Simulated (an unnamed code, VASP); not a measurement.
Pb: VASP beside the unnamed code

```
CELL_PARAMETERS angstrom
3.40956 0.00000 0.00000
-1.70478 2.95277 0.00000
0.00000 0.00000 5.47686
ATOMIC_POSITIONS crystal
Pb 0.33333 0.66667 0.25000
Pb 0.66667 0.33333 0.75000
```

Change from the starting cell: volume scaled by 0.9405, crystal datasets.

Alike in both runs: task electric field gradients; functional PBE; k mesh 14 × 14 × 8; occupations fermi-dirac, width 0.08 eV; no spin polarisation.

```csv
,VASP,unnamed code
version,VASP 6.6.1,unnamed code
potentials or method,"VASP PAW PBE potentials, release 64 (Pb_d), cutoff 520 eV","all-electron PAW with datasets made for the crystal, scalar-relativistic"
```

The unnamed code gave:

| Property | Result |
| --- | --- |
| pressure (GPa) | 8.1 |
| traceless stress, the component that is largest in VASP (GPa) | 1.71 |
| size of Vzz on the site where it differs most (V/Å²) | 62.6 |

Problem. Which values does VASP return?

Solution. Pressure (GPa): 8.1; traceless stress, the component that is largest in VASP (GPa): 1.70; size of Vzz on the site where it differs most (V/Å²): 59.8.

The unnamed code ran all-electron here, and VASP with PAW potentials.

Spin-orbit coupling is off throughout.
